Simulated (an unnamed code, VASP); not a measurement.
# Al2Cu in VASP and in the unnamed code

The input INCAR:

```
SYSTEM = Al2Cu
ALGO = Fast
EDIFF = 1E-6
EDIFFG = -0.005
ENCUT = 600
IBRION = 2
ISIF = 3
ISMEAR = 0
LASPH = .True.
LCHARG = .False.
LREAL = .False.
LWAVE = .False.
NELM = 60
NSW = 100
PREC = Accurate
SIGMA = 0.1
```

The input KPOINTS:

```
k-points
0
Gamma
  10 10 10
  0 0 0
```

Contents of POSCAR:

```
Al2Cu
1.0
   -3.0335000000      3.0335000000      2.4385000000
    3.0335000000     -3.0335000000      2.4385000000
    3.0335000000      3.0335000000     -2.4385000000
Al Cu
4 2
Direct
    0.1581000000      0.6581000000      0.8162000000
    0.6581000000      0.8419000000      0.5000000000
    0.8419000000      0.3419000000      0.1838000000
    0.3419000000      0.1581000000      0.5000000000
    0.7500000000      0.7500000000      0.0000000000
    0.2500000000      0.2500000000      0.0000000000
```

Input for the unnamed code:

```yaml
crystal:
  lattice:
    - [-3.0335, 3.0335, 2.4385]
    - [3.0335, -3.0335, 2.4385]
    - [3.0335, 3.0335, -2.4385]
  atoms:
    - { symbol: Al, position: [0.1581, 0.6581, 0.8162] }
    - { symbol: Al, position: [0.6581, 0.8419, 0.5] }
    - { symbol: Al, position: [0.8419, 0.3419, 0.1838] }
    - { symbol: Al, position: [0.3419, 0.1581, 0.5] }
    - { symbol: Cu, position: [0.75, 0.75, 0.0] }
    - { symbol: Cu, position: [0.25, 0.25, 0.0] }
basis:
  ecutwfc: 420
kpoints:
  mp_grid: { grid: [10, 10, 10] }
hamiltonian:
  xc: lda
scf:
  occupations: { method: gaussian, width: 0.1 }
output:
  forces: true
  stress: true
  eigenvalues: true
relax:
  adjacent_minimum: "off"
  f_tol: 0.005
  max_steps: 80
  cell: { stress_tol: 0.05 }
```

Alike in both runs: task relaxation of cell and atoms; functional LDA; k mesh 10 × 10 × 10; occupations gaussian, width 0.1 eV; no spin polarisation.

```csv
,VASP,unnamed code
version,VASP 6.6.1,unnamed code
potentials or method,"VASP PAW LDA potentials, release 64 (Al, Cu)","scalar-relativistic, plane waves, PAW"
plane-wave cutoff (eV),600,420
valence electrons in the cell,34,50
```

|  | VASP | unnamed code | unnamed code less VASP |
| --- | --- | --- | --- |
| gap on the k mesh at the Fermi level, each at its own relaxed structure (eV) | none | none | - |
| relaxed volume (Å³/atom) | 14.08 | 14.03 | -0.049 |
| relaxed length of the cell vector where the two differ most in proportion (Å) | 4.835 | 4.829 | -0.0059 |

LDA's correlation is that of Perdew and Zunger in VASP and of Perdew and Wang (1992) in the unnamed code. A gap of «none» marks a metal or a gap that the smearing closes. VASP's potentials hold 34 valence electrons a cell and the unnamed code's 50, so a difference there can come from the potentials and not from the codes.

Time and hardware:

- unnamed code: 63 s of wall time on 2 threads of an Intel Xeon Platinum 8259CL (Skylake/Cascade Lake), started by `dft run input.yaml --threads 2 --pin off --max-ram 5120MiB --backend cpu --events-out ev --progress --plain --runs-dir out`.

Each run was timed once on a shared host, so it is rough. The unnamed code's time covers its whole relaxation, of 7 steps. The unnamed code was a development build. These times show the scale of the cost.
